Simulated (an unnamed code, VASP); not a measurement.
**MgO2 in VASP and in the unnamed code**

The input POSCAR:

```
MgO2
1.0
    4.8921541314      0.0000000000      0.0000000000
    0.0000000000      4.8921541314      0.0000000000
    0.0000000000      0.0000000000      4.8921541314
Mg O
4 8
Direct
    0.0000000000      0.0000000000      0.0000000000
    0.5000000000      0.0000000000      0.5000000000
    0.5000000000      0.5000000000      0.0000000000
    0.0000000000      0.5000000000      0.5000000000
    0.5894244400      0.9105755600      0.0894244400
    0.9105755600      0.0894244400      0.5894244400
    0.0894244400      0.5894244400      0.9105755600
    0.4105755600      0.4105755600      0.4105755600
    0.5894244400      0.5894244400      0.5894244400
    0.9105755600      0.4105755600      0.0894244400
    0.0894244400      0.9105755600      0.4105755600
    0.4105755600      0.0894244400      0.9105755600
```

INCAR.step1

```
SYSTEM = MgO2
  ALGO = Normal
  EDIFF = 1E-5
  ENCUT = 750
  GGA = PE
  GGA_COMPAT = .False.
  ISMEAR = -1
  LASPH = .True.
  LCHARG = .False.
  LREAL = .False.
  LWAVE = .True.
  NBANDS = 56
  NELM = 120
  PREC = Accurate
  SIGMA = 0.05
```

INCAR.step2

```
SYSTEM = MgO2
  ALGO = Normal
  EDIFF = 1E-6
  ENCUT = 750
  GGA_COMPAT = .False.
  ISIF = 2
  ISMEAR = -1
  ISTART = 1
  IVDW = 13
  LASPH = .True.
  LCHARG = .True.
  LELF = .True.
  LMIXTAU = .True.
  LREAL = .False.
  LVHAR = .True.
  LWAVE = .False.
  METAGGA = R2SCAN
  NBANDS = 56
  NELM = 120
  PREC = Accurate
  SIGMA = 0.05
  VDW_A1 = 0.51559235
  VDW_A2 = 5.77342911
  VDW_S6 = 1.0
  VDW_S8 = 0.6018749
```

The input KPOINTS:

```
k-points
0
Gamma
  6 6 6
  0 0 0
```

File input.yaml:

```yaml
crystal:
  lattice:
    - [4.8921541314, 0.0, 0.0]
    - [0.0, 4.8921541314, 0.0]
    - [0.0, 0.0, 4.8921541314]
  atoms:
    - { symbol: Mg, position: [0.0, 0.0, 0.0] }
    - { symbol: Mg, position: [0.5, 0.0, 0.5] }
    - { symbol: Mg, position: [0.5, 0.5, 0.0] }
    - { symbol: Mg, position: [0.0, 0.5, 0.5] }
    - { symbol: O, position: [0.58942444, 0.91057556, 0.08942444] }
    - { symbol: O, position: [0.91057556, 0.08942444, 0.58942444] }
    - { symbol: O, position: [0.08942444, 0.58942444, 0.91057556] }
    - { symbol: O, position: [0.41057556, 0.41057556, 0.41057556] }
    - { symbol: O, position: [0.58942444, 0.58942444, 0.58942444] }
    - { symbol: O, position: [0.91057556, 0.41057556, 0.08942444] }
    - { symbol: O, position: [0.08942444, 0.91057556, 0.41057556] }
    - { symbol: O, position: [0.41057556, 0.08942444, 0.91057556] }
hamiltonian:
  xc: r2scan
  pseudopotentials: { kind: paw }
  dispersion: d4
kpoints:
  mp_grid: { grid: [6, 6, 6] }
scf:
  occupations: { method: fermi_dirac, width: 0.05 }
output:
  forces: true
  stress: true
  eigenvalues: true
```

Alike in both runs: task single point; functional r2SCAN; dispersion D4; k mesh 6 × 6 × 6; occupations fermi-dirac, width 0.05 eV; no spin polarisation.

|  | VASP | unnamed code |
| --- | --- | --- |
| version | VASP 6.6.1 | unnamed code |
| potentials or method | VASP PAW PBE potentials, release 64 (Mg_sv, O) | unnamed-code PAW |
| plane-wave cutoff (eV) | 750 | 500 |
| valence electrons in the cell | 88 | 88 |

|  | VASP | unnamed code | unnamed code less VASP |
| --- | --- | --- | --- |
| gap on the k mesh at the Fermi level (eV) | 4.39 | 4.42 | +0.026 |
| least direct gap on the mesh (eV) | 4.51 | 4.53 | +0.025 |
| pressure (GPa) | -6.4 | -6.4 | -0.01 |
| rms of the force components (eV/Å) | 0.126 | 0.208 | +0.0821 |

VASP's potentials were made for PBE, not for r2SCAN. Atom by atom the forces differ by 0.082 eV/Å (rms over components).

Time and hardware:

|  | VASP | unnamed code |
| --- | --- | --- |
| wall time | not given | 8.1 s |
| run on | 1 core | 2 threads |
| processor | AMD EPYC 9R45 (Zen 5) | Arm Neoverse V2 |
| launch command | `mpirun -np 1 vasp_std > vasp.out` | `dft run input.yaml --threads 2 --pin off --max-ram 5120MiB --backend cpu --events-out ev --progress --plain --runs-dir out` |

Each run was timed once on a shared host, so it is rough. A time includes anything else that the run computed. The unnamed code was a development build.
